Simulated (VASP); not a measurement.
# BiF5 in VASP: single point with PBE

Aim: the single point of BiF5 with PBE.

All numbers are computed with VASP 6.6.1; they aren't measurements. Logs are shortened: lines on timing, memory, paths and dates and some standing lists are left out, and cuts for length are marked.

**1. The cell of the first run**

The cell holds a molecule in a box, 6 atoms: a = 13.000 Å, b = 12.550 Å, c = 11.890 Å, α = 90.00°, β = 90.00°, γ = 90.00°.

**2. Single point, PBE**

INCAR

```
SYSTEM = BiF5
ALGO = Normal
EDIFF = 1E-6
ENCUT = 520
GGA = PE
ISIF = 2
ISMEAR = 0
LASPH = .True.
LCHARG = .False.
LREAL = .False.
LWAVE = .False.
NBANDS = 34
NELM = 80
PREC = Accurate
SIGMA = 0.01
```

KPOINTS

```
k-points
0
Gamma
  1 1 1
  0 0 0
```

POSCAR

```
BiF5
1.0
   13.0000000000      0.0000000000      0.0000000000
    0.0000000000     12.5500000000      0.0000000000
    0.0000000000      0.0000000000     11.8900000000
Bi F
1 5
Direct
    0.4998615400      0.5000940200      0.4541951200
    0.4998615400      0.5000940200      0.6213944500
    0.6535684600      0.5000940200      0.4500159800
    0.4998615400      0.6416223100      0.3784693000
    0.3461538500      0.5000940200      0.4500159800
    0.4998615400      0.3585657400      0.3784693000
```

Potentials or basis: VASP PAW PBE potentials, release 64 (Bi_d, F).

Run with:

```bash
cat potpaw_PBE.64/Bi_d/POTCAR potpaw_PBE.64/F/POTCAR > POTCAR
mpirun -np 1 vasp_gam > vasp.out
```

OUTCAR:

```text
SYSTEM = BiF5
   EDIFF = 1E-6
   ENCUT = 520
   GGA = PE
   ISIF = 2
   ISMEAR = 0
   LASPH = .True.
   LREAL = .False.
   NELM = 80
   PREC = Accurate

 ion  position               nearest neighbor table
   1  0.500  0.500  0.454-   2 1.99   6 1.99   4 1.99   3 2.00   5 2.00
   2  0.500  0.500  0.621-   1 1.99
   3  0.654  0.500  0.450-   1 2.00
   4  0.500  0.642  0.378-   1 1.99
   5  0.346  0.500  0.450-   1 2.00
   6  0.500  0.359  0.378-   1 1.99

  LATTYP: Found a simple orthorhombic cell.
 ALAT       =    11.8900000000
 B/A-ratio  =     1.0555088310
 C/A-ratio  =     1.0933557611

  Lattice vectors:

 A1 = (   0.0000000000,   0.0000000000, -11.8900000000)
 A2 = (   0.0000000000,  12.5500000000,   0.0000000000)
 A3 = (  13.0000000000,   0.0000000000,   0.0000000000)

Analysis of symmetry for initial positions (statically):
=====================================================================
 Subroutine PRICEL returns:
 Original cell was already a primitive cell.

 Routine SETGRP: Setting up the symmetry group for a
 simple orthorhombic supercell.

 Subroutine GETGRP returns: Found  4 space group operations
 (whereof  1 operations were pure point group operations)
 out of a pool of  8 trial point group operations.

The static configuration has the point symmetry C_1 .
 The point group associated with its full space group is C_2v.

Analysis of symmetry for dynamics (positions and initial velocities):
=====================================================================
 Subroutine PRICEL returns:
 Original cell was already a primitive cell.

 Routine SETGRP: Setting up the symmetry group for a
 simple orthorhombic supercell.

 Subroutine GETGRP returns: Found  4 space group operations
 (whereof  1 operations were pure point group operations)
 out of a pool of  8 trial point group operations.

The dynamic configuration has the point symmetry C_1 .
 The point group associated with its full space group is C_2v.

 Subroutine INISYM returns: Found  4 space group operations
 (whereof  1 operations are pure point group operations),
 and found     1 'primitive' translations

----------------------------------------------------------------------------------------

                                     Primitive cell

  volume of cell :    1939.8535

  direct lattice vectors                    reciprocal lattice vectors
    13.000000000  0.000000000  0.000000000     0.076923077  0.000000000  0.000000000
     0.000000000 12.550000000  0.000000000     0.000000000  0.079681275  0.000000000
     0.000000000  0.000000000 11.890000000     0.000000000  0.000000000  0.084104289

  length of vectors
    13.000000000 12.550000000 11.890000000     0.076923077  0.079681275  0.084104289

  position of ions in fractional coordinates (direct lattice)
     0.499861540  0.500094020  0.454195120
     0.499861540  0.500094020  0.621394450
     0.653568460  0.500094020  0.450015980
     0.499861540  0.641622310  0.378469300
     0.346153850  0.500094020  0.450015980
     0.499861540  0.358565740  0.378469300

  ion indices of the primitive-cell ions
   primitive index   ion index
                 1           1
                 2           2
                 3           3
                 4           4
                 5           5
                 6           6

----------------------------------------------------------------------------------------

 KPOINTS: k-points

Automatic generation of k-mesh.
 Grid dimensions read from file:
 generate k-points for:    1    1    1

 Generating k-lattice:

  Cartesian coordinates                     Fractional coordinates (reciprocal lattice)
     0.076923077  0.000000000  0.000000000     1.000000000  0.000000000  0.000000000
     0.000000000  0.079681275  0.000000000     0.000000000  1.000000000  0.000000000
     0.000000000  0.000000000  0.084104289     0.000000000  0.000000000  1.000000000

  Length of vectors
     0.076923077  0.079681275  0.084104289

  Shift w.r.t. Gamma in fractional coordinates (k-lattice)
     0.000000000  0.000000000  0.000000000

 Subroutine IBZKPT returns following result:
 ===========================================

 Found      1 irreducible k-points:

 Following reciprocal coordinates:
            Coordinates               Weight
  0.000000  0.000000  0.000000      1.000000
   k-points           NKPTS =      1   k-points in BZ     NKDIM =      1   number of bands    NBANDS=     34
   number of dos      NEDOS =    301   number of ions     NIONS =      6
   total plane-waves  NPLWV = 846720
   dimension x,y,z NGX =    98 NGY =   96 NGZ =   90
   dimension x,y,z NGXF=   196 NGYF=  192 NGZF=  180
   ions per type =               1   5
   NGX,Y,Z   is equivalent  to a cutoff of  12.53, 12.72, 12.58 a.u.
   NGXF,Y,Z  is equivalent  to a cutoff of  25.06, 25.43, 25.17 a.u.
 SYSTEM =  BiF5
   PREC   = accura    normal or accurate (medium, high low for compatibility)
   ISTART =      0    job   : 0-new  1-cont  2-samecut
   ICHARG =      2    charge: 1-file 2-atom 10-const
   ISPIN  =      1    spin polarized calculation?
   LNONCOLLINEAR =      F non collinear calculations
   LSORBIT =      F    spin-orbit coupling
   LASPH  =      T    aspherical Exc in radial PAW
   ENCUT  =  520.0 eV  38.22 Ry    6.18 a.u.  24.17 23.33 22.11*2*pi/ulx,y,z
   NELM   =     80;   NELMIN=  2; NELMDL= -5     # of ELM steps
   EDIFF  = 0.1E-05   stopping-criterion for ELM
   LREAL  =      F    real-space projection
   EDIFFG = 0.1E-04   stopping-criterion for IOM
   NSW    =      0    number of steps for IOM
   IBRION =     -1    ionic relax: 0-MD 1-quasi-New 2-CG
   NFREE  =      0    steps in history (QN), initial steepest desc. (CG)
   ISIF   =      2    stress and relaxation
   ISYM   =      2    0-nonsym 1-usesym 2-fastsym
   POTIM  = 0.5000    time-step for ionic-motion
   TEBEG  =    0.0;   TEEND  =   0.0 temperature during run
   PSTRESS=    0.0 pullay stress
   NELECT =      50.0000    total number of electrons
   NUPDOWN=      -1.0000    fix difference up-down
   EMIN   =  10.00;   EMAX   =-10.00  energy-range for DOS
   EFERMI =   0.00;   METHOD = LEGACY
   ISMEAR =     0;   SIGMA  =   0.01  broadening in eV -4-tet -1-fermi 0-gaus
   EFERMI_NEDOS =   21; number of points for ismear=-14 and -15
   IALGO  =     38    algorithm
   IMIX   =      4    mixing-type and parameters
     AMIX     =   0.40;   BMIX     =  1.00
     AMIX_MAG =   1.60;   BMIX_MAG =  1.00
  volume/ion in A,a.u.               =     323.31      2181.80
  Fermi-wavevector in a.u.,A,eV,Ry     =   0.483588  0.913848  3.181818  0.233857
  Thomas-Fermi vector in A             =   1.482830
   LORBIT       =      0    0 simple, 1 ext, 2 COOP (PROOUT), +10 PAW based schemes
   GGA     = PE    functional components
   LHFCALC =     F    Hartree Fock is set to
   AEXX    =    0.0000 exact exchange contribution
   IVDW    =     0    specifies the selected vdW correction
   LEPSILON=     F    determine dielectric tensor
   LRPA    =     F    only Hartree local field effects (RPA)
 non-spin polarized calculation
 Gauss-broadening in eV      SIGMA  =   0.01
  energy-cutoff  :      520.00
  volume of cell :     1939.85
 maximum number of plane-waves:     26118
 NGX is ok and might be reduce to    98
   NGX = 49   NGY = 47   NGZ = 45

 number of electron      49.9999958 magnetization

 Free energy of the ion-electron system (eV)
  ---------------------------------------------------
  ext. energy  EPLUGINS =         0.00000000
  ---------------------------------------------------
  free energy    TOTEN  =       -23.09270469 eV

  energy without entropy =      -23.09270469  energy(sigma->0) =      -23.09270469

 E-fermi :  -9.7633     XC(G=0):  -0.7684

 val. band max:       -9.8213475705   @ k =   0.0000   0.0000   0.0000
 cond. band min:      -6.9325362441   @ k =   0.0000   0.0000   0.0000
 fundamental gap:      2.8888113264
 Fermi energy:        -9.7632833705

 k-point     1 :       0.0000    0.0000    0.0000
  band No.  band energies     occupation
      1     -31.7991      2.00000
      2     -31.3956      2.00000
      3     -31.2260      2.00000
      4     -30.2733      2.00000
      5     -30.2286      2.00000
      6     -30.1936      2.00000
      7     -29.5396      2.00000
      8     -28.7121      2.00000
      9     -28.5315      2.00000
     10     -27.6481      2.00000
     11     -17.2129      2.00000
     12     -12.4980      2.00000
     13     -12.3713      2.00000
     14     -12.2828      2.00000
     15     -10.6730      2.00000
     16     -10.6323      2.00000
     17     -10.4858      2.00000
     18     -10.4729      2.00000
     19     -10.4642      2.00000
     20     -10.4247      2.00000
     21     -10.3552      2.00000
     22     -10.2174      2.00000
     23     -10.2129      2.00000
     24      -9.8998      2.00000
     25      -9.8213      2.00000
     26      -6.9325      0.00000
     27      -1.5170      0.00000
     28      -1.0793      0.00000
     29      -0.2281      0.00000
     30      -0.1349      0.00000
     31       0.8958      0.00000
     32       1.0268      0.00000
     33       1.0761      0.00000
     34       1.1106      0.00000

------------------------ aborting loop because EDIFF is reached ----------------------------------------

  FORCE on cell =-STRESS in cart. coord.  units (eV):
  Direction    XX          YY          ZZ          XY          YZ          ZX
  --------------------------------------------------------------------------------------
  -------------------------------------------------------------------------------------
  Total        0.3807771      0.4393461      0.4401477      0.0000000      0.0000000      0.0000000
  in kB        0.3144941      0.3628678      0.3635298      0.0000000      0.0000000      0.0000000
  external PRESSURE =       0.3469639 kB  Pullay stress =       0.0000000 kB

 VOLUME and BASIS-vectors are now :
 -----------------------------------------------------------------------------
  energy-cutoff  :      520.00
  volume of cell :     1939.85
      direct lattice vectors                 reciprocal lattice vectors
    13.000000000  0.000000000  0.000000000     0.076923077  0.000000000  0.000000000
     0.000000000 12.550000000  0.000000000     0.000000000  0.079681275  0.000000000
     0.000000000  0.000000000 11.890000000     0.000000000  0.000000000  0.084104289

 POSITION                                       TOTAL-FORCE (eV/Angst)
 -----------------------------------------------------------------------------------
      6.49820      6.27618      5.40038         0.000000      0.000000      0.045920
      6.49820      6.27618      7.38838         0.000000      0.000000      0.217948
      8.49639      6.27618      5.35069         0.154060      0.000000      0.000881
      6.49820      8.05236      4.50000         0.000000      0.189604     -0.132815
      4.50000      6.27618      5.35069        -0.154060      0.000000      0.000881
      6.49820      4.50000      4.50000         0.000000     -0.189604     -0.132815
 -----------------------------------------------------------------------------------
    total drift:                                0.017365     -0.000193      0.001492

  FREE ENERGIE OF THE ION-ELECTRON SYSTEM (eV)
  ---------------------------------------------------
  free  energy   TOTEN  =       -23.0927046886 eV

  energy  without entropy=      -23.0927046886  energy(sigma->0) =      -23.09270469
```

It took 3.3 min on 1 thread of Intel Xeon Platinum 8488C (Sapphire Rapids), shared host; peak memory 1.3 GiB.

What came out:

- Free energy: -23.0927 eV
- Largest force: 0.231 eV/Å
- Gap between the frontier levels: 2.89 eV

Forces on the atoms (eV/Å):
```
Bi   0.000  0.000  0.046
F    0.000  0.000  0.218
F    0.154  0.000  0.001
F    0.000  0.190 -0.133
F   -0.154  0.000  0.001
F    0.000 -0.190 -0.133
```

Caveat: spin-orbit coupling is left out, which moves the levels of the heavy elements.
